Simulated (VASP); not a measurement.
Wanted: the native input for a VASP 6.6.1 run.

```yaml
Task: single point
Functional: PBE
Potentials_or_basis: VASP PAW PBE potentials, release 64 (Sn_d, Se)
Cutoff: 500 eV
k_mesh: 5 × 5 × 3
Occupations: fermi-dirac, width 0.01 eV
Spin: no spin polarisation
Dipole_correction: no
Further_INCAR_settings: ALGO = Normal; EDIFF = 1e-06; NBANDS = 20
```

The structure of SnSe2 lies in POSCAR:

```
SnSe2
1.0
    3.8696471187      0.0000000000      0.0000000000
   -1.9348235593      3.3512127085      0.0000000000
    0.0000000000      0.0000000000      6.8766679941
Sn Se
1 2
Direct
    0.0000000000      0.0000000000      0.0000000000
    0.3333333333      0.6666666667      0.2302312655
    0.6666666667      0.3333333333      0.7697687345
```

These files were run (other wordings do the same):

INCAR

```
SYSTEM = SnSe2
ALGO = Normal
EDIFF = 1E-6
ENCUT = 500
GGA = PE
GGA_COMPAT = .False.
ISIF = 2
ISMEAR = -1
LASPH = .True.
LCHARG = .False.
LREAL = .False.
LWAVE = .False.
NBANDS = 20
NELM = 120
PREC = Accurate
SIGMA = 0.01
```

KPOINTS

```
k-points
0
Gamma
  5 5 3
  0 0 0
```

Potentials or basis: VASP PAW PBE potentials, release 64 (Sn_d, Se).

The run is started by

```bash
$ cat potpaw_PBE.64/Sn_d/POTCAR potpaw_PBE.64/Se/POTCAR > POTCAR
$ mpirun -np 1 vasp_std > vasp.out
```

It gave:

```yaml
Pressure: 0.6 GPa
Largest_force: 0.097 eV/Å
Band_gap_on_the_k_mesh: 0.90 eV (least direct gap 1.20 eV)
```

Caveat: spin-orbit coupling is left out, which moves the levels of the heavy elements; this functional lacks dispersion, which binds layers or chains, so the pressure and a relaxed spacing across them are unreliable.

It took 19 s on 1 thread of Intel Xeon 8481C (shared host), peak memory 0.19 GiB.
